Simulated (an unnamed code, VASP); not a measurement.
# GeSe: VASP beside the unnamed code

```
Ge Se
1.0
     4.53792    0.00000    0.00000
     0.00000    3.76668    0.00000
     0.00000    0.00000   28.58980
Ge Se
2 2
Direct
  0.10927 0.00000 0.37729
  0.60927 0.50000 0.28728
  0.49073 0.50000 0.37367
  0.99073 0.00000 0.29090
```

Change from the starting cell: uniaxial_x strain -4.0%.

Alike in both runs: task single point; functional r2SCAN; k mesh 6 × 8 × 1; no spin polarisation.

|  | VASP | unnamed code |
| --- | --- | --- |
| version | VASP 6.6.1 | unnamed code |
| potentials or method | VASP PAW PBE potentials, release 64 (Ge_d, Se) | plane waves, PAW |
| plane-wave cutoff (eV) | 450 | 500 |
| occupations | gaussian, width 0.01 eV | fixed |
| valence electrons in the cell | 40 | 60 |

VASP gave:

| Property | Result |
| --- | --- |
| gap on the k mesh at the Fermi level (eV) | 1.61 |
| rms of the force components (eV/Å) | 0.010 |

Question: Estimate the unnamed code's values.

Answer: gap on the k mesh at the Fermi level (eV): 1.61; rms of the force components (eV/Å): 0.002.

VASP's potentials were made for PBE, not for r2SCAN. VASP's potentials hold 40 valence electrons a cell and the unnamed code's 60, so a difference there can come from the potentials and not from the codes. The unnamed code's warnings: xc potential rough in thin density.

Run times:

|  | VASP | unnamed code |
| --- | --- | --- |
| wall time | not given | 34 s |
| run on | 1 core | 2 threads |
| processor | virtual AMD Turin | AMD EPYC 7R13 (Zen 3) |
| launch command | `mpirun -np 1 vasp_std > vasp.out` | `dft run input.yaml --threads 2 --pin off --max-ram 20275MiB --backend cpu --events-out ev --progress --plain --runs-dir out` |

Each run was timed once on a host shared with other jobs, which can slow it. A run may also have computed things that aren't shown. The unnamed code was a development build. These times show the scale of the cost.
